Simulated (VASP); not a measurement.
Here is a VASP 6.6.1 calculation.

The input INCAR:

```
PREC = Accurate
ENCUT = 520
EDIFF = 1E-7
ISMEAR = 0
SIGMA = 0.1
LREAL = F
LASPH = T
NELM = 100
ALGO = Normal
ISIF = 2
LWAVE = F
LCHARG = F
GGA = PE
NBANDS = 18
```

The input KPOINTS:

```
regular mesh
0
Gamma
  4 4 4
```

POSCAR

```
TeP3
1.0
    2.9278904482     -3.4059668511      0.0000000000
    2.9278904482      3.4059668511      0.0000000000
    0.0000000000      0.0000000000      5.0347249359
Te P
1 3
Direct
    0.5000000000      0.5000000000      0.3541734415
    0.2383979806      0.7616020194      0.7092744191
    0.7616020194      0.2383979806      0.7092744191
    0.0000000000      0.0000000000      0.4158494763
```

Potentials or basis: VASP PAW PBE potentials, release 64 (Te, P).

Launch:

```bash
$ cat potpaw_PBE.64/Te/POTCAR potpaw_PBE.64/P/POTCAR > POTCAR
$ mpirun -np 1 vasp_std > vasp.out
```

What does it give for the band gap on the k mesh?

Zero (an odd number of electrons rules out a gap without spin polarisation).

Estimate the pressure.

0.0 GPa.

Stress tensor (GPa, compression positive):
```
 0.23  0.00  0.00
 0.00 -0.04  0.00
 0.00  0.00 -0.17
```

Caveat: spin-orbit coupling is left out, which moves the levels of the heavy elements; this functional lacks dispersion, which binds layers or chains, so the pressure and a relaxed spacing across them are unreliable; an odd number of electrons without spin polarisation forces a metal; a magnetic or distorted state may lie lower.

Timing: the PBE single point behind this (4 atoms in its input) needed 66 s of wall time on one MPI rank of virtual AMD Turin. The host was shared with other jobs.
